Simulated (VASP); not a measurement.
Write the native input for VASP 6.6.1 that does the following.

```
Task                   : single point
Functional             : PBE
Potentials or basis    : VASP PAW PBE potentials, release 64 (Ta_pv, N)
Cutoff                 : 520 eV
k mesh                 : 18 × 18 × 18
Occupations            : gaussian, width 0.1 eV
Spin                   : no spin polarisation
Dipole correction      : no
Further INCAR settings : ALGO = Normal; EDIFF = 1e-06; NBANDS = 27
```

The structure of Ta3N lies in POSCAR:

```
Ta3N
1.0
    1.5395814133      0.8888777434      7.3082628113
   -1.5395814133      0.8888777434      7.3082628113
    0.0000000000     -1.7777554868      7.3082628113
Ta N
3 1
Direct
    0.7242098447      0.7242098447      0.7242098447
    0.2757901553      0.2757901553      0.2757901553
    0.5000000000      0.5000000000      0.5000000000
    0.0000000000      0.0000000000      0.0000000000
```

The cell was generated, and may not be a known phase.

The input as run:

INCAR

```
ALGO = Normal
EDIFF = 1E-6
ENCUT = 520
GGA = PE
ISIF = 2
ISMEAR = 0
LASPH = True
LCHARG = False
LREAL = False
LWAVE = False
NBANDS = 27
NELM = 100
PREC = Accurate
SIGMA = 0.1
```

KPOINTS

```
k-points
0
Gamma
  18 18 18
```

Potentials or basis: VASP PAW PBE potentials, release 64 (Ta_pv, N).

Run with:

```sh
$ cat potpaw_PBE.64/Ta_pv/POTCAR potpaw_PBE.64/N/POTCAR > POTCAR
$ mpirun -np 1 vasp_std > vasp.out
```

Results of the run:

```yaml
Pressure: 0.3 GPa
Largest_force: 0.050 eV/Å
Band_gap_on_the_k_mesh: zero (bands 19 and 20 overlap by 0.50 eV)
```

Caveat: spin-orbit coupling is left out, which moves the levels of the heavy elements.

It took 110 min on 1 thread of Intel(R) Xeon(R) Platinum 8175M CPU @ 2.50GHz (Skylake/Cascade Lake), with other jobs on the host, peak memory 1 GiB.
